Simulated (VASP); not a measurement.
# Rb (Pm-3m) in VASP: further runs

The runs below take Rb through single point, relaxation of cell and atoms, with PBE.

Program: VASP 6.6.1. These are calculated values, not measurements. Logs are shortened: lines on timing, memory, paths and dates and some standing lists are left out, and cuts for length are marked.

## 1. The cell of the first run

It takes space group Pm-3m (No. 221, cubic). The conventional cell has a = 4.220 Å, b = 4.220 Å, c = 4.220 Å, α = 90.00°, β = 90.00°, γ = 90.00°. Within 5.5 Å of Rb (site symmetry m-3m) lie 6 Rb at 4.22 Å.

This isn't the form of Rb at room conditions, which is bcc.

## 2. Single point, PBE

Contents of INCAR:

```
SYSTEM = Rb
ALGO     = Normal         ! electronic algorithm
EDIFF    = 1E-7           ! SCF threshold, eV
ENCUT    = 520            ! plane-wave cutoff, eV
GGA      = PE             ! functional
ISIF     = 2              ! what is computed and relaxed
ISMEAR   = -1             ! smearing method
LASPH    = .True.         ! aspherical terms in the spheres
LCHARG   = .False.        ! write CHGCAR
LREAL    = .False.        ! projectors in reciprocal space
LWAVE    = .False.        ! write WAVECAR
NBANDS   = 10             ! bands
NELM     = 100            ! most SCF steps
PREC     = Accurate       ! precision mode
SIGMA    = 0.08           ! smearing width, eV
```

Contents of KPOINTS:

```
k-points
0
Gamma
  9 9 9
  0 0 0
```

Contents of POSCAR:

```
Rb
1.0
    4.2201956140      0.0000000000      0.0000000000
    0.0000000000      4.2201956140      0.0000000000
    0.0000000000      0.0000000000      4.2201956140
Rb
1
Direct
    0.0000000000      0.0000000000      0.0000000000
```

Potentials or basis: VASP PAW PBE potentials, release 64 (Rb_sv).

The run is started by

```console
$ cat potpaw_PBE.64/Rb_sv/POTCAR > POTCAR
$ mpirun -np 1 vasp_std > vasp.out
```

OUTCAR:

```text
SYSTEM = Rb
   EDIFF = 1E-7
   ENCUT = 520
   GGA = PE
   ISIF = 2
   ISMEAR = -1
   LASPH = .True.
   LREAL = .False.
   NELM = 100
   PREC = Accurate

 ion  position               nearest neighbor table
   1  0.000  0.000  0.000-

  LATTYP: Found a simple cubic cell.
 ALAT       =     4.2201956140

  Lattice vectors:

 A1 = (   4.2201956140,   0.0000000000,   0.0000000000)
 A2 = (   0.0000000000,   4.2201956140,   0.0000000000)
 A3 = (   0.0000000000,   0.0000000000,   4.2201956140)

Analysis of symmetry for initial positions (statically):
=====================================================================
 Subroutine PRICEL returns:
 Original cell was already a primitive cell.

 Routine SETGRP: Setting up the symmetry group for a
 simple cubic supercell.

 Subroutine GETGRP returns: Found 48 space group operations
 (whereof 48 operations were pure point group operations)
 out of a pool of 48 trial point group operations.

The static configuration has the point symmetry O_h .

Analysis of symmetry for dynamics (positions and initial velocities):
=====================================================================
 Subroutine PRICEL returns:
 Original cell was already a primitive cell.

 Routine SETGRP: Setting up the symmetry group for a
 simple cubic supercell.

 Subroutine GETGRP returns: Found 48 space group operations
 (whereof 48 operations were pure point group operations)
 out of a pool of 48 trial point group operations.

The dynamic configuration has the point symmetry O_h .

 Subroutine INISYM returns: Found 48 space group operations
 (whereof 48 operations are pure point group operations),
 and found     1 'primitive' translations

----------------------------------------------------------------------------------------

                                     Primitive cell

  volume of cell :      75.1619

  direct lattice vectors                    reciprocal lattice vectors
     4.220195614  0.000000000  0.000000000     0.236955841  0.000000000  0.000000000
     0.000000000  4.220195614  0.000000000     0.000000000  0.236955841  0.000000000
     0.000000000  0.000000000  4.220195614     0.000000000  0.000000000  0.236955841

  length of vectors
     4.220195614  4.220195614  4.220195614     0.236955841  0.236955841  0.236955841

  position of ions in fractional coordinates (direct lattice)
     0.000000000  0.000000000  0.000000000

  ion indices of the primitive-cell ions
   primitive index   ion index
                 1           1

----------------------------------------------------------------------------------------

 KPOINTS: k-points

Automatic generation of k-mesh.
 Grid dimensions read from file:
 generate k-points for:    9    9    9

 Generating k-lattice:

  Cartesian coordinates                     Fractional coordinates (reciprocal lattice)
     0.026328427  0.000000000  0.000000000     0.111111111  0.000000000  0.000000000
     0.000000000  0.026328427  0.000000000     0.000000000  0.111111111  0.000000000
     0.000000000  0.000000000  0.026328427     0.000000000  0.000000000  0.111111111

  Length of vectors
     0.026328427  0.026328427  0.026328427

  Shift w.r.t. Gamma in fractional coordinates (k-lattice)
     0.000000000  0.000000000  0.000000000

 Subroutine IBZKPT returns following result:
 ===========================================

 Found     35 irreducible k-points:

 Following reciprocal coordinates:
            Coordinates               Weight
  0.000000  0.000000  0.000000      1.000000
  0.111111  0.000000  0.000000      6.000000
  0.222222  0.000000  0.000000      6.000000
  0.333333  0.000000  0.000000      6.000000
  0.444444  0.000000  0.000000      6.000000
  0.111111  0.111111  0.000000     12.000000
[... 16 lines left out ...]
  0.333333  0.333333  0.111111     24.000000
  0.444444  0.333333  0.111111     48.000000
 [... further k-points ...]
   k-points           NKPTS =     35   k-points in BZ     NKDIM =     35   number of bands    NBANDS=     10
   number of dos      NEDOS =    301   number of ions     NIONS =      1
   total plane-waves  NPLWV =  32768
   dimension x,y,z NGX =    32 NGY =   32 NGZ =   32
   dimension x,y,z NGXF=    64 NGYF=   64 NGZF=   64
   ions per type =               1
   NGX,Y,Z   is equivalent  to a cutoff of  12.61, 12.61, 12.61 a.u.
   NGXF,Y,Z  is equivalent  to a cutoff of  25.21, 25.21, 25.21 a.u.
 SYSTEM =  Rb
   PREC   = accura    normal or accurate (medium, high low for compatibility)
   ISTART =      0    job   : 0-new  1-cont  2-samecut
   ICHARG =      2    charge: 1-file 2-atom 10-const
   ISPIN  =      1    spin polarized calculation?
   LNONCOLLINEAR =      F non collinear calculations
   LSORBIT =      F    spin-orbit coupling
   LASPH  =      T    aspherical Exc in radial PAW
   ENCUT  =  520.0 eV  38.22 Ry    6.18 a.u.   7.85  7.85  7.85*2*pi/ulx,y,z
   NELM   =    100;   NELMIN=  2; NELMDL= -5     # of ELM steps
   EDIFF  = 0.1E-06   stopping-criterion for ELM
   LREAL  =      F    real-space projection
   EDIFFG = 0.1E-05   stopping-criterion for IOM
   NSW    =      0    number of steps for IOM
   IBRION =     -1    ionic relax: 0-MD 1-quasi-New 2-CG
   NFREE  =      0    steps in history (QN), initial steepest desc. (CG)
   ISIF   =      2    stress and relaxation
   ISYM   =      2    0-nonsym 1-usesym 2-fastsym
   POTIM  = 0.5000    time-step for ionic-motion
   TEBEG  =    0.0;   TEEND  =   0.0 temperature during run
   PSTRESS=    0.0 pullay stress
   NELECT =       9.0000    total number of electrons
   NUPDOWN=      -1.0000    fix difference up-down
   EMIN   =  10.00;   EMAX   =-10.00  energy-range for DOS
   EFERMI =   0.00;   METHOD = LEGACY
   ISMEAR =    -1;   SIGMA  =   0.08  broadening in eV -4-tet -1-fermi 0-gaus
   EFERMI_NEDOS =   21; number of points for ismear=-14 and -15
   IALGO  =     38    algorithm
   IMIX   =      4    mixing-type and parameters
     AMIX     =   0.40;   BMIX     =  1.00
     AMIX_MAG =   1.60;   BMIX_MAG =  1.00
  volume/ion in A,a.u.               =      75.16       507.22
  Fermi-wavevector in a.u.,A,eV,Ry     =   0.806906  1.524832  8.858722  0.651098
  Thomas-Fermi vector in A             =   1.915426
   LORBIT       =      0    0 simple, 1 ext, 2 COOP (PROOUT), +10 PAW based schemes
   GGA     = PE    functional components
   LHFCALC =     F    Hartree Fock is set to
   AEXX    =    0.0000 exact exchange contribution
   IVDW    =     0    specifies the selected vdW correction
   LEPSILON=     F    determine dielectric tensor
   LRPA    =     F    only Hartree local field effects (RPA)
 non-spin polarized calculation
  energy-cutoff  :      520.00
  volume of cell :       75.16
 maximum number of plane-waves:      2035
 NGX is ok and might be reduce to    32

 number of electron       9.0000000 magnetization

 Free energy of the ion-electron system (eV)
  ---------------------------------------------------
  ext. energy  EPLUGINS =         0.00000000
  ---------------------------------------------------
  free energy    TOTEN  =        -0.78993894 eV

  energy without entropy =       -0.77154568  energy(sigma->0) =       -0.78074231

 E-fermi :   0.5296     XC(G=0):  -5.9434

 val. band max:        0.4754575725   @ k =   0.3333   0.3333   0.1111
 cond. band min:       0.5924006844   @ k =   0.4444   0.2222   0.0000
 fundamental gap:      0.1169431119
 Fermi energy:         0.5295793345

 k-point     1 :       0.0000    0.0000    0.0000
  band No.  band energies     occupation
      1     -28.5218      2.00000
      2     -12.4974      2.00000
      3     -12.4974      2.00000
      4     -12.4974      2.00000
      5      -1.7107      2.00000
      6       2.8114      0.00000
      7       2.8114      0.00000
      8       7.0750      0.00000
      9       7.0801      0.00000
     10       7.0862      0.00000

 k-point     2 :       0.1111    0.0000    0.0000
  band No.  band energies     occupation
      1     -28.5201      2.00000
      2     -12.5307      2.00000
      3     -12.4945      2.00000
      4     -12.4945      2.00000
      5      -1.5725      2.00000
      6       2.8054      0.00000
      7       2.8749      0.00000
      8       6.3836      0.00000
      9       6.3836      0.00000
     10       6.7616      0.00000

 k-point     3 :       0.2222    0.0000    0.0000
  band No.  band energies     occupation
      1     -28.5159      2.00000
      2     -12.6136      2.00000
      3     -12.4872      2.00000
      4     -12.4872      2.00000
      5      -1.1780      2.00000
      6       2.6024      0.00000
      7       3.0504      0.00000
      8       5.7037      0.00000
      9       5.7037      0.00000
     10       6.3310      0.00000

 k-point     4 :       0.3333    0.0000    0.0000
  band No.  band energies     occupation
      1     -28.5111      2.00000
      2     -12.7052      2.00000
      3     -12.4790      2.00000
      4     -12.4790      2.00000
      5      -0.5773      2.00000
      6       1.9806      0.00000
      7       3.2843      0.00000
      8       5.2124      0.00000
      9       5.2124      0.00000
     10       6.7360      0.00000

 k-point     5 :       0.4444    0.0000    0.0000
  band No.  band energies     occupation
      1     -28.5080      2.00000
      2     -12.7635      2.00000
      3     -12.4736      2.00000
      4     -12.4736      2.00000
      5       0.1470      1.98339
      6       1.1609      0.00075
      7       3.4659      0.00000
      8       4.9562      0.00000
      9       4.9562      0.00000
     10       7.3125      0.00000

 k-point     6 :       0.1111    0.1111    0.0000
  band No.  band energies     occupation
      1     -28.5185      2.00000
      2     -12.5298      2.00000
      3     -12.5255      2.00000
      4     -12.4917      2.00000
      5      -1.4358      2.00000
      6       2.8588      0.00000
      7       2.8924      0.00000
      8       5.6732      0.00000
      9       6.2294      0.00000
     10       6.8204      0.00000
[... 183 lines left out ...]
 k-point    21 :       0.3333    0.2222    0.1111
  band No.  band energies     occupation
      1     -28.5038      2.00000
      2     -12.6864      2.00000
      3     -12.5867      2.00000
      4     -12.5004      2.00000
      5       0.0033      1.99722
      6       2.3058      0.00000
      7       3.2708      0.00000
      8       4.3779      0.00000
      9       4.9416      0.00000
     10       5.7716      0.00000

 k-point    22 :       0.4444    0.2222    0.1111
  band No.  band energies     occupation
      1     -28.5007      2.00000
      2     -12.7429      2.00000
      3     -12.5800      2.00000
      4     -12.4947      2.00000
      5       0.6900      0.23726
      6       1.4880      0.00001
      7       3.6068      0.00000
      8       4.0049      0.00000
      9       5.1191      0.00000
     10       5.8038      0.00000

 k-point    23 :       0.3333    0.3333    0.1111
  band No.  band energies     occupation
      1     -28.4991      2.00000
      2     -12.6776      2.00000
      3     -12.6705      2.00000
      4     -12.4919      2.00000
      5       0.4755      1.32592
      6       2.3197      0.00000
      7       3.0508      0.00000
      8       4.1950      0.00000
      9       5.0240      0.00000
     10       5.5551      0.00000

 k-point    24 :       0.4444    0.3333    0.1111
  band No.  band energies     occupation
      1     -28.4960      2.00000
      2     -12.7297      2.00000
      3     -12.6661      2.00000
      4     -12.4864      2.00000
      5       0.9662      0.00849
      6       1.8985      0.00000
      7       3.2325      0.00000
      8       3.8575      0.00000
      9       5.2809      0.00000
     10       5.5132      0.00000

 [... further k-points ...]
[... 5 lines left out ...]
  --------------------------------------------------------------------------------------
  -------------------------------------------------------------------------------------
  Total        0.4690310      0.4690310      0.4690310      0.0000000      0.0000000      0.0000000
  in kB        9.9980286      9.9980286      9.9980286      0.0000000      0.0000000      0.0000000
  external PRESSURE =       9.9980286 kB  Pullay stress =       0.0000000 kB

 VOLUME and BASIS-vectors are now :
 -----------------------------------------------------------------------------
  energy-cutoff  :      520.00
  volume of cell :       75.16
      direct lattice vectors                 reciprocal lattice vectors
     4.220195614  0.000000000  0.000000000     0.236955841  0.000000000  0.000000000
     0.000000000  4.220195614  0.000000000     0.000000000  0.236955841  0.000000000
     0.000000000  0.000000000  4.220195614     0.000000000  0.000000000  0.236955841

 POSITION                                       TOTAL-FORCE (eV/Angst)
 -----------------------------------------------------------------------------------
      0.00000      0.00000      0.00000         0.000000      0.000000      0.000000
 -----------------------------------------------------------------------------------
    total drift:                                0.000000     -0.000000      0.000000

  FREE ENERGIE OF THE ION-ELECTRON SYSTEM (eV)
  ---------------------------------------------------
  free  energy   TOTEN  =        -0.7899389445 eV

  energy  without entropy=       -0.7715456804  energy(sigma->0) =       -0.78074231
```

It took 6.4 s on 1 thread of Intel Xeon 6975P-C (Granite Rapids), shared host; peak memory 0.17 GiB.

What came out:

- Free energy: -0.7899 eV
- Pressure: 1.0 GPa
- Band gap on the k mesh: zero (an odd number of electrons rules out a gap without spin polarisation)

Levels at points of the mesh, in eV from the Fermi level:
| k point | band 2 | band 3 | band 4 | band 5 | band 6 | band 7 | band 8 | band 9 |
| --- | --- | --- | --- | --- | --- | --- | --- | --- |
| (0.00, 0.00, 0.00) | -13.03 | -13.03 | -13.03 | -2.24 | 2.28 | 2.28 | 6.55 | 6.55 |

## 3. Relaxation of cell and atoms, PBE, target pressure 1 GPa, at which the enthalpy is minimised

Contents of INCAR:

```
SYSTEM = Rb
PREC     = Accurate       ! precision mode
ENCUT    = 600            ! plane-wave cutoff, eV
EDIFF    = 1E-7           ! SCF threshold, eV
ISMEAR   = -1             ! smearing method
SIGMA    = 0.08           ! smearing width, eV
LREAL    = .False.        ! projectors in reciprocal space
LASPH    = .True.         ! aspherical terms in the spheres
NELM     = 80             ! most SCF steps
ALGO     = Normal         ! electronic algorithm
ISIF     = 3              ! what is computed and relaxed
LWAVE    = .False.        ! write WAVECAR
LCHARG   = .False.        ! write CHGCAR
GGA      = PE             ! functional
IBRION   = 2              ! ionic algorithm
NSW      = 32             ! ionic steps
EDIFFG   = -0.005         ! ionic threshold
PSTRESS  = 10.0
```

Contents of KPOINTS:

```
Automatic mesh
0
Gamma
  9 9 9
  0 0 0
```

POSCAR is that of step 2.

Potentials or basis: VASP PAW PBE potentials, release 64 (Rb_sv).

The run is started by

```console
$ cat potpaw_PBE.64/Rb_sv/POTCAR > POTCAR
$ mpirun -np 1 vasp_std > vasp.out
```

Wall time 8 s (1 thread of Intel Xeon 6975P-C (Granite Rapids), shared host); peak memory 0.2 GiB.

Results (log left out):

```
Free energy             : -0.7899 eV
Pressure after relaxing : 1.0 GPa
Band gap on the k mesh  : zero (an odd number of electrons rules out a gap without spin polarisation)
```

Final structure:
```cif
data_structure
_symmetry_space_group_name_H-M 'P 1'
_symmetry_Int_Tables_number 1
_cell_length_a 4.2202
_cell_length_b 4.2202
_cell_length_c 4.2202
_cell_angle_alpha 90.000
_cell_angle_beta 90.000
_cell_angle_gamma 90.000
_cell_volume 75.16
loop_
_atom_site_label
_atom_site_type_symbol
_atom_site_fract_x
_atom_site_fract_y
_atom_site_fract_z
_atom_site_occupancy
Rb1 Rb 0.00000 0.00000 0.00000 1
```

Levels at points of the mesh, in eV from the Fermi level:
```csv
k point,band 1,band 2,band 3,band 4,band 5,band 6,band 7,band 8
"(0.00, 0.00, 0.00)",-29.05,-13.03,-13.03,-13.03,-2.24,2.28,2.28,6.55
```

Caveat: the cell is relaxed towards a set pressure, so the run minimises the enthalpy, not the energy.

## 4. Relaxation of cell and atoms, PBE, target pressure 1 GPa, at which the enthalpy is minimised

This run uses another cell than the first one, of 76.04 Å³/atom.

Contents of INCAR:

```
PREC = Accurate ; ENCUT = 600
EDIFF = 1E-6 ; ISMEAR = -1
SIGMA = 0.08 ; LREAL = False
LASPH = True ; NELM = 100
ALGO = Normal ; ISIF = 3
LWAVE = False ; LCHARG = False
GGA = PE ; IBRION = 2
NSW = 60 ; EDIFFG = -0.005
PSTRESS = 10.0
```

Contents of KPOINTS:

```
regular mesh
0
Gamma
  9 9 9
```

Contents of POSCAR:

```
Rb
1.0
    4.2365549086      0.0000000000      0.0000000000
    0.0000000000      4.2365549086      0.0000000000
    0.0000000000      0.0000000000      4.2365549086
Rb
1
Direct
    0.0000000000      0.0000000000      0.0000000000
```

The run is started by

```console
$ cat potpaw_PBE.64/Rb_sv/POTCAR > POTCAR
$ mpirun -np 1 vasp_std > vasp.out
```

Run time: 20 s. Hardware: 1 thread of Intel Xeon 6975P-C (Granite Rapids), shared host; peak memory 0.21 GiB.

It converged, with:

| Quantity | Value |
| --- | --- |
| Free energy | -0.7900 eV |
| Relaxed volume | 75.18 Å³/atom |
| Relaxed cell | a = 4.220 Å, b = 4.220 Å, c = 4.220 Å, α = 90.00°, β = 90.00°, γ = 90.00° |
| Space group after relaxing (to 0.1 Å) | Pm-3m (No. 221) |
| Energy change on relaxing (the run minimises the enthalpy) | +5.2 meV/atom |
| Ionic steps | 4 |
| Pressure after relaxing | 1.0 GPa |
| Band gap on the k mesh | zero (an odd number of electrons rules out a gap without spin polarisation) |

The path:
| step | energy change (eV) | largest force (eV/Å) | pressure (GPa) | volume (Å³) |
| --- | --- | --- | --- | --- |
| 1 | 0.0000 | 0.0000 | 0.94 | 76.04 |
| 2 | 0.0019 | 0.0000 | 0.96 | 75.71 |
| 3 | 0.0067 | 0.0000 | 1.02 | 74.95 |
| 4 | 0.0052 | 0.0000 | 1.00 | 75.18 |

Final structure:
```
Rb
1.0
     4.22047    0.00000    0.00000
     0.00000    4.22047    0.00000
     0.00000    0.00000    4.22047
Rb
1
Direct
  0.00000 0.00000 0.00000
```

Levels at points of the mesh, in eV from the Fermi level:
```csv
k point,band 3,band 4,band 5,band 6,band 7,band 8
"(0.00, 0.00, 0.00)",-13.03,-13.03,-2.24,2.28,2.28,6.55
```

Caveat: the cell is relaxed towards a set pressure, so the run minimises the enthalpy, not the energy.

## 5. Summary

```csv
task,cell,cutoff (eV),gap on the mesh (eV),pressure (GPa)
single point,"a = 4.220 Å, 1 atom",520,none,1.0
relaxation of cell and atoms,"relaxed to 1 GPa from a = 4.220 Å, 1 atom",600,none,1.0
relaxation of cell and atoms,"relaxed to 1 GPa from a = 4.237 Å, 1 atom",600,none,1.0
```

Alike in all rows: level PBE; potentials or basis VASP PAW PBE potentials, release 64 (Rb_sv); no spin polarisation; k mesh 9 × 9 × 9; smearing fermi-dirac 0.08 eV.

Caveats: the cell is relaxed towards a set pressure, so the run minimises the enthalpy, not the energy (at least some runs).

Total energies depend on the potentials used, so only differences within one code and one set of settings carry meaning.

The gap in the log of VASP goes by the Fermi energy; the results here count the filled bands.